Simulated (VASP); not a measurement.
# Sb (P-1) in VASP: single point with PBE

Aim: the single point of Sb with PBE.

Everything below comes from runs of VASP 6.6.1. Logs are shortened: lines on timing, memory, paths and dates and some standing lists are left out, and cuts for length are marked.

## (1) The cell of the first run

The typed cell holds 2 atoms: a = 4.386 Å, b = 4.469 Å, c = 4.389 Å, α = 62.29°, β = 61.03°, γ = 60.34°.

## (2) Single point, PBE

Contents of POSCAR:

```
Sb
1.0
   -0.0174170000      3.0715180000      3.1309380000
    3.1138030000     -0.0914570000      3.2049780000
    3.0869550000      3.1187110000     -0.0646090000
Sb
2
Direct
    0.0256780000      0.0262810000      0.9758020000
    0.4678800000      0.4761560000      0.5112680000
```

Contents of INCAR.step1:

```
PREC     = Accurate       # precision mode
ENCUT    = 400            # plane-wave cutoff, eV
EDIFF    = 1E-6           # SCF threshold, eV
ISMEAR   = 1              # smearing method
SIGMA    = 0.0366         # smearing width, eV
LREAL    = F              # projectors in reciprocal space
LASPH    = T              # aspherical terms in the spheres
NELM     = 120            # most SCF steps
ALGO     = Normal         # electronic algorithm
ISIF     = 2              # what is computed and relaxed
LWAVE    = F              # write WAVECAR
LCHARG   = T              # write CHGCAR
GGA      = PE             # functional
NBANDS   = 12             # bands
GGA_COMPAT= F            
NEDOS    = 2001           # points of the DOS
LORBIT   = 11             # projections on sites
```

Contents of KPOINTS.step1:

```
Automatic mesh
0
Gamma
  5 5 5
  0 0 0.5
```

Contents of INCAR.step2:

```
PREC     = Accurate       # precision mode
ENCUT    = 400            # plane-wave cutoff, eV
EDIFF    = 1E-6           # SCF threshold, eV
ISMEAR   = -5             # smearing method
SIGMA    = 0.0366         # smearing width, eV
LREAL    = F              # projectors in reciprocal space
LASPH    = T              # aspherical terms in the spheres
NELM     = 120            # most SCF steps
ALGO     = Normal         # electronic algorithm
ISIF     = 2              # what is computed and relaxed
LWAVE    = F              # write WAVECAR
LCHARG   = F              # write CHGCAR
GGA      = PE             # functional
LORBIT   = 10             # projections on sites
NEDOS    = 1001           # points of the DOS
ICHARG   = 11             # starting density
GGA_COMPAT= F
```

Contents of KPOINTS.step2:

```
regular mesh
0
Gamma
  8 8 8
```

Potentials or basis: VASP PAW PBE potentials, release 64 (Sb).

Started as:

```sh
> cat potpaw_PBE.64/Sb/POTCAR > POTCAR
> cp INCAR.step1 INCAR
> cp KPOINTS.step1 KPOINTS
> mpirun -np 1 vasp_std > vasp.out
> cp INCAR.step2 INCAR
> cp KPOINTS.step2 KPOINTS
> mpirun -np 1 vasp_std > vasp.out
```

OUTCAR:

```text
PREC = Accurate
   ENCUT = 400
   EDIFF = 1E-6
   ISMEAR = -5
   LREAL = F
   LASPH = T
   NELM = 120
   ISIF = 2
   GGA = PE
   LORBIT = 10
   ICHARG = 11

 ion  position               nearest neighbor table
   1  0.026  0.026  0.976-   2 2.86   2 3.08   2 3.11   2 3.17   2 3.22   2 3.54
   2  0.468  0.476  0.511-   1 2.86   1 3.08   1 3.11   1 3.17   1 3.22   1 3.54

  Warning from LATTYP: Got some problem with cell dimensions!
  Tried to take original basis but could not verify dimensions!
  LATTYP: Found a triclinic cell.
 ALAT       =     4.3860345343
 B/A-ratio  =     2.4606278612
 C/A-ratio  =     1.0190192962
 COS(alpha) =     0.0000505553
 COS(beta)  =     0.4947892670
 COS(gamma) =     0.8173370271

  Lattice vectors:

 A1 = (  -0.0174170000,   3.0715180000,   3.1309380000)
 A2 = (  -6.2530090000,   6.1873000000,   6.2524450000)
 A3 = (   3.1138030000,  -0.0914570000,   3.2049780000)

Analysis of symmetry for initial positions (statically):
=====================================================================
 Subroutine PRICEL returns:
 Original cell was already a primitive cell.

 Routine SETGRP: Setting up the symmetry group for a
 triclinic supercell.

 Subroutine GETGRP returns: Found  2 space group operations
 (whereof  1 operations were pure point group operations)
 out of a pool of  2 trial point group operations.

The static configuration has the point symmetry C_1 .
 The point group associated with its full space group is S_2 .

Analysis of symmetry for dynamics (positions and initial velocities):
=====================================================================
 Subroutine PRICEL returns:
 Original cell was already a primitive cell.

 Routine SETGRP: Setting up the symmetry group for a
 triclinic supercell.

 Subroutine GETGRP returns: Found  2 space group operations
 (whereof  1 operations were pure point group operations)
 out of a pool of  2 trial point group operations.

The dynamic configuration has the point symmetry C_1 .
 The point group associated with its full space group is S_2 .

 Subroutine INISYM returns: Found  2 space group operations
 (whereof  1 operations are pure point group operations),
 and found     1 'primitive' translations

----------------------------------------------------------------------------------------

                                     Primitive cell

  volume of cell :      62.4690

  direct lattice vectors                    reciprocal lattice vectors
    -0.017417000  3.071518000  3.130938000    -0.159911192  0.161597011  0.159973369
     3.113803000 -0.091457000  3.204978000     0.159486138 -0.154699779  0.152651034
     3.086955000  3.118711000 -0.064609000     0.162168354  0.156956991 -0.153076087

  length of vectors
     4.386034534  4.469453824  4.388601576     0.277986802  0.269574086  0.272701963

  position of ions in fractional coordinates (direct lattice)
     0.025678000  0.026281000  0.975802000
     0.467880000  0.476156000  0.511268000

  ion indices of the primitive-cell ions
   primitive index   ion index
                 1           1
                 2           2

----------------------------------------------------------------------------------------

 KPOINTS: regular mesh

Automatic generation of k-mesh.
 Grid dimensions read from file:
 generate k-points for:    8    8    8

 Generating k-lattice:

  Cartesian coordinates                     Fractional coordinates (reciprocal lattice)
    -0.019988899  0.020199626  0.019996671     0.125000000 -0.000000000 -0.000000000
     0.019935767 -0.019337472  0.019081379    -0.000000000  0.125000000 -0.000000000
     0.020271044  0.019619624 -0.019134511     0.000000000  0.000000000  0.125000000

  Length of vectors
     0.034748350  0.033696761  0.034087745

  Shift w.r.t. Gamma in fractional coordinates (k-lattice)
     0.000000000  0.000000000  0.000000000

 TETIRR: Found   1536 inequivalent tetrahedra from     3072

 Subroutine IBZKPT returns following result:
 ===========================================

 Found    260 irreducible k-points:

 Following reciprocal coordinates:
            Coordinates               Weight
  0.000000  0.000000  0.000000      1.000000
  0.125000  0.000000  0.000000      2.000000
  0.250000  0.000000  0.000000      2.000000
  0.375000 -0.000000  0.000000      2.000000
  0.500000  0.000000  0.000000      1.000000
  0.000000  0.125000  0.000000      2.000000
[... 16 lines left out ...]
  0.125000  0.375000  0.000000      2.000000
  0.250000  0.375000  0.000000      2.000000
 [... further k-points ...]
   k-points           NKPTS =    260   k-points in BZ     NKDIM =    260   number of bands    NBANDS=      9
   number of dos      NEDOS =   1001   number of ions     NIONS =      2
   total plane-waves  NPLWV =  27000
   dimension x,y,z NGX =    30 NGY =   30 NGZ =   30
   dimension x,y,z NGXF=    60 NGYF=   60 NGZF=   60
   ions per type =               2
   NGX,Y,Z   is equivalent  to a cutoff of  11.37, 11.16, 11.36 a.u.
   NGXF,Y,Z  is equivalent  to a cutoff of  22.74, 22.32, 22.73 a.u.
 SYSTEM =  unknown system
   PREC   = accura    normal or accurate (medium, high low for compatibility)
   ISTART =      0    job   : 0-new  1-cont  2-samecut
   ICHARG =     11    charge: 1-file 2-atom 10-const
   ISPIN  =      1    spin polarized calculation?
   LNONCOLLINEAR =      F non collinear calculations
   LSORBIT =      F    spin-orbit coupling
   LASPH  =      T    aspherical Exc in radial PAW
   ENCUT  =  400.0 eV  29.40 Ry    5.42 a.u.   7.15  7.29  7.16*2*pi/ulx,y,z
   NELM   =    120;   NELMIN=  2; NELMDL=  0     # of ELM steps
   EDIFF  = 0.1E-05   stopping-criterion for ELM
   LREAL  =      F    real-space projection
   EDIFFG = 0.1E-04   stopping-criterion for IOM
   NSW    =      0    number of steps for IOM
   IBRION =     -1    ionic relax: 0-MD 1-quasi-New 2-CG
   NFREE  =      0    steps in history (QN), initial steepest desc. (CG)
   ISIF   =      2    stress and relaxation
   ISYM   =      2    0-nonsym 1-usesym 2-fastsym
   POTIM  = 0.5000    time-step for ionic-motion
   TEBEG  =    0.0;   TEEND  =   0.0 temperature during run
   PSTRESS=    0.0 pullay stress
   NELECT =      10.0000    total number of electrons
   NUPDOWN=      -1.0000    fix difference up-down
   EMIN   =  10.00;   EMAX   =-10.00  energy-range for DOS
   EFERMI =   0.00;   METHOD = LEGACY
   ISMEAR =    -5;   SIGMA  =   0.04  broadening in eV -4-tet -1-fermi 0-gaus
   EFERMI_NEDOS =   21; number of points for ismear=-14 and -15
   IALGO  =     38    algorithm
   IMIX   =      4    mixing-type and parameters
     AMIX     =   0.40;   BMIX     =  1.00
     AMIX_MAG =   1.60;   BMIX_MAG =  1.00
  volume/ion in A,a.u.               =      31.23       210.78
  Fermi-wavevector in a.u.,A,eV,Ry     =   0.888901  1.679779 10.750572  0.790145
  Thomas-Fermi vector in A             =   2.010391
   LORBIT       =     10    0 simple, 1 ext, 2 COOP (PROOUT), +10 PAW based schemes
   GGA     = PE    functional components
   LHFCALC =     F    Hartree Fock is set to
   AEXX    =    0.0000 exact exchange contribution
   IVDW    =     0    specifies the selected vdW correction
   LEPSILON=     F    determine dielectric tensor
   LRPA    =     F    only Hartree local field effects (RPA)
 non-spin polarized calculation
 Fermi weights with tetrahedron method with Bloechl corrections
  energy-cutoff  :      400.00
  volume of cell :       62.47
 maximum number of plane-waves:      1150
 NGX is ok and might be reduce to    30

 number of electron      10.0000000 magnetization

 Free energy of the ion-electron system (eV)
  ---------------------------------------------------
  ext. energy  EPLUGINS =         0.00000000
  ---------------------------------------------------
  free energy    TOTEN  =        -8.22487388 eV

  energy without entropy =       -8.22487388  energy(sigma->0) =       -8.22487388

 E-fermi :   6.5688     XC(G=0):  -9.3985

 val. band max:        6.7999615898   @ k =   0.5000  -0.2500   0.2500
 cond. band min:       6.1574688700   @ k =   0.5000   0.5000   0.5000
 fundamental gap:     -0.6424927198
 Fermi energy:         6.5688276318

 k-point     1 :       0.0000    0.0000    0.0000
  band No.  band energies     occupation
      1      -5.5580      2.00000
      2       1.8886      2.00000
      3       4.7489      2.00000
      4       5.0025      2.00000
      5       5.4036      2.00000
      6       9.1068      0.00000
      7       9.3536      0.00000
      8       9.6979      0.00000
      9      11.3201      0.00000

 k-point     2 :       0.1250    0.0000    0.0000
  band No.  band energies     occupation
      1      -5.3960      2.00000
      2       1.2428      2.00000
      3       4.7368      2.00000
      4       5.2061      2.00000
      5       5.5039      2.00000
      6       8.6906      0.00000
      7       9.0750      0.00000
      8       9.1963      0.00000
      9      11.5348      0.00000

 k-point     3 :       0.2500    0.0000    0.0000
  band No.  band energies     occupation
      1      -4.9171      2.00000
      2      -0.0889      2.00000
      3       4.7295      2.00000
      4       5.3467      2.00000
      5       5.8328      2.00000
      6       7.7891      0.00000
      7       8.1308      0.00000
      8       8.5114      0.00000
      9      11.8244      0.00000
[... 229 lines left out ...]
 k-point    23 :       0.1250    0.3750    0.0000
  band No.  band energies     occupation
      1      -4.3750      2.00000
      2      -1.1606      2.00000
      3       4.3133      2.00000
      4       4.7519      2.00000
      5       5.5512      2.00000
      6       8.0650      0.00000
      7       8.7385      0.00000
      8       9.2732      0.00000
      9      11.5068      0.00000

 k-point    24 :       0.2500    0.3750    0.0000
  band No.  band energies     occupation
      1      -4.2479      2.00000
      2      -0.7711      2.00000
      3       3.3405      2.00000
      4       3.9937      2.00000
      5       4.2452      2.00000
      6       9.7868      0.00000
      7      10.0169      0.00000
      8      10.4074      0.00000
      9      10.6692      0.00000

 [... further k-points ...]

------------------------ aborting loop because EDIFF is reached ----------------------------------------

  FORCE on cell =-STRESS in cart. coord.  units (eV):
  Direction    XX          YY          ZZ          XY          YZ          ZX
  --------------------------------------------------------------------------------------
  -------------------------------------------------------------------------------------
  Total        0.1818752     -0.2595774      0.0997252      0.1640033      0.5106905      0.1095699
  in kB        4.6646555     -6.6575273      2.5577082      4.2062837     13.0979664      2.8101998
  external PRESSURE =       0.1882788 kB  Pullay stress =       0.0000000 kB

 VOLUME and BASIS-vectors are now :
 -----------------------------------------------------------------------------
  energy-cutoff  :      400.00
  volume of cell :       62.47
      direct lattice vectors                 reciprocal lattice vectors
    -0.017417000  3.071518000  3.130938000    -0.159911192  0.161597011  0.159973369
     3.113803000 -0.091457000  3.204978000     0.159486138 -0.154699779  0.152651034
     3.086955000  3.118711000 -0.064609000     0.162168354  0.156956991 -0.153076087

 POSITION                                       TOTAL-FORCE (eV/Angst)
 -----------------------------------------------------------------------------------
      3.09364      3.11971      0.10158         0.027247     -0.090494     -0.139647
      3.05277      2.98805      2.95794        -0.027247      0.090494      0.139647
 -----------------------------------------------------------------------------------
    total drift:                                0.000000      0.000000     -0.000001

  FREE ENERGIE OF THE ION-ELECTRON SYSTEM (eV)
  ---------------------------------------------------
  free  energy   TOTEN  =        -8.2248738805 eV

  energy  without entropy=       -8.2248738805  energy(sigma->0) =       -8.22487388

 total charge

# of ion       s       p       d       tot
------------------------------------------
    1        1.217   1.124   0.032   2.374
    2        1.217   1.124   0.032   2.374
--------------------------------------------------
tot          2.435   2.248   0.064   4.747
```

It took 93 s on 1 thread of Intel Xeon 8481C, shared host; peak memory 0.23 GiB.

What came out:

* Valence electrons inside the program's atomic spheres: Sb 2.37

Caveat: spin-orbit coupling is left out, which moves the levels of the heavy elements.
